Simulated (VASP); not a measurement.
Wanted: the native input for a VASP 6.6.1 run.

```yaml
Task: single point
Functional: r2SCAN
Potentials_or_basis: VASP PAW PBE potentials, release 64 (Co)
Cutoff: 520 eV
k_mesh: 14 × 14 × 14
Occupations: fermi-dirac, width 0.1 eV
Spin: no spin polarisation
Dipole_correction: no
Further_INCAR_settings: ALGO = Normal; EDIFF = 1e-06; NBANDS = 10
```

The system is Co.

```
Co
1.0
     2.25217    0.00000    0.00000
     0.00000    2.25217    0.00000
     0.00000    0.00000    2.25217
Co
1
Direct
  0.00000 0.00000 0.00000
```

The input as run:

POSCAR

```
Co
1.0
    2.2521736835      0.0000000000      0.0000000000
    0.0000000000      2.2521736835      0.0000000000
    0.0000000000      0.0000000000      2.2521736835
Co
1
Direct
    0.0000000000      0.0000000000      0.0000000000
```

INCAR.step1

```
PREC = Accurate ; ENCUT = 520
ISMEAR = -1 ; SIGMA = 0.1
LREAL = False ; LASPH = True
NELM = 60 ; NBANDS = 10
GGA = PE ; ALGO = Normal
EDIFF = 1E-4 ; LWAVE = True
LCHARG = False
```

INCAR.step2

```
PREC = Accurate ; ENCUT = 520
EDIFF = 1E-6 ; ISMEAR = -1
SIGMA = 0.1 ; LREAL = False
LASPH = True ; NELM = 60
ALGO = Normal ; ISIF = 2
LWAVE = False ; LCHARG = False
METAGGA = R2SCAN ; LMIXTAU = True
NBANDS = 10 ; ISTART = 1
```

KPOINTS

```
Automatic mesh
0
Gamma
  14 14 14
```

Potentials or basis: VASP PAW PBE potentials, release 64 (Co).

Run with:

```sh
$ cat potpaw_PBE.64/Co/POTCAR > POTCAR
$ cp INCAR.step1 INCAR
$ mpirun -np 1 vasp_std > vasp.out
$ cp INCAR.step2 INCAR
$ mpirun -np 1 vasp_std > vasp.out
```

It gave:

- Pressure: -0.3 GPa

Caveat: the PAW data sets were made with another functional, which shifts forces and pressure a little; the run has no spin polarisation.

It took 36 s on 1 thread of AMD EPYC 7R13 Processor (Zen 3), with other jobs on the host, peak memory 0.1 GiB.
